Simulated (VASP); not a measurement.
**GaAs (gw): single point with PBEsol**

GaAs (gw):

```
Ga As
1.0
     0.01438    2.84363    2.81712
     2.84363    0.01438    2.81712
     2.85801    2.85801    0.00000
Ga As
1 1
Direct
  0.00071 0.00071 0.99929
  0.24929 0.24929 0.25071
```

| Item | Value |
| --- | --- |
| Program | VASP 6.6.1 |
| Task | single point |
| Functional | PBEsol |
| Potentials or basis | VASP PAW PBE potentials, release 64 (Ga_d, As) |
| Cutoff | 500 eV |
| k mesh | 4 × 4 × 4 |
| Occupations | gaussian, width 0.01 eV |
| Spin | no spin polarisation |
| Dipole correction | no |
| Further INCAR settings | ALGO = Normal; EDIFF = 1e-06; NBANDS = 16 |

The pressure is 0.0 GPa and the largest force is 0.006 eV/Å. The band gap on the k mesh is 0.34 eV, direct.

Forces on the atoms (eV/Å):
```
Ga   0.000  0.000 -0.006
As   0.000  0.000  0.006
```

Stress tensor (GPa, compression positive):
```
-0.18 -0.51  0.00
-0.51 -0.18  0.00
 0.00  0.00  0.38
```

Levels at points of the mesh, in eV from the valence-band top:
```
           k point  band 5  band 6  band 7  band 8  band 9  band 10  band 11  band 12  band 13  band 14
(0.00, 0.00, 0.00)  -14.78  -12.73   -0.09   -0.01    0.00     0.34     3.57     3.60     3.68     7.31
(0.50, 0.00, 0.00)  -14.77  -10.95   -6.69   -1.25   -1.15     0.80     4.44     4.54     7.49    10.21
(0.50, 0.50, 0.00)  -14.76  -10.21   -6.84   -2.82   -2.70     1.23     1.49     9.98    10.03    10.82
(0.00, 0.00, 0.50)  -14.77  -10.99   -6.70   -1.17   -1.13     0.90     4.52     4.55     7.54    10.14
(0.50, 0.00, 0.50)  -14.76  -10.24   -6.89   -2.70   -2.69     1.32     1.55     9.95    10.02    10.76
```

Wall time 26 s on 1 thread of Intel Xeon 8259CL, on a shared host, peak memory 0.17 GiB.

Caveat: the k points lie up to 0.48 Å⁻¹ apart; the PAW data sets were made with another functional, which shifts forces and pressure a little. A k mesh can miss the band edges.
